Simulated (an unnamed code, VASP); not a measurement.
# Two plane-wave programs on Na2Nb2O

```
Na Nb O
1.0
     3.00747    0.00000    0.00000
     0.00000    3.00747    0.00000
     0.00000    0.00000   10.61659
Na Nb O
2 2 1
Direct
  0.00000 0.00000 0.00000
  0.50000 0.50000 0.50000
  0.50000 0.50000 0.80698
  0.50000 0.50000 0.19302
  0.50000 0.50000 0.00000
```

Alike in both runs: task relaxation of cell and atoms; functional PBE; k mesh 12 × 12 × 4; occupations gaussian, width 0.1 eV; no spin polarisation.

|  | VASP | unnamed code |
| --- | --- | --- |
| version | VASP 6.6.1 | unnamed code |
| potentials or method | VASP PAW PBE potentials, release 64 (Na_pv, Nb_sv, O) | scalar-relativistic, plane waves, PAW |
| plane-wave cutoff (eV) | 600 | 420 |
| valence electrons in the cell | 46 | 50 |

The unnamed code gave:

```
gap on the k mesh at the Fermi level, each at its own relaxed structure (eV)  : none
relaxed volume (Å³/atom)                                                      : 19.15
relaxed length of the cell vector where the two differ most in proportion (Å) : 10.645
```

**Question.** Estimate VASP's values.

**Answer.** gap on the k mesh at the Fermi level, each at its own relaxed structure (eV): none; relaxed volume (Å³/atom): 19.15; relaxed length of the cell vector where the two differ most in proportion (Å): 10.633.

A gap of «none» marks a metal or a gap that the smearing closes. VASP's potentials hold 46 valence electrons a cell and the unnamed code's 50, so a difference there can come from the potentials and not from the codes.

Time and hardware:

|  | VASP | unnamed code |
| --- | --- | --- |
| wall time | not given | 133 s |
| run on | 1 core | 1 thread |
| processor | Intel Xeon Platinum 8375C (Ice Lake) | Intel Xeon at 2.5 GHz (Skylake/Cascade Lake) |
| launch command | `mpirun -np 1 vasp_std > vasp.out` | `dft run input.yaml --threads 1 --pin off --max-ram 2560MiB --backend cpu --events-out ev --progress --plain --runs-dir out` |

Each time is that of a single run on a shared host, so it is rough. The unnamed code's time covers its whole relaxation, of 5 steps. The unnamed code was a development build.
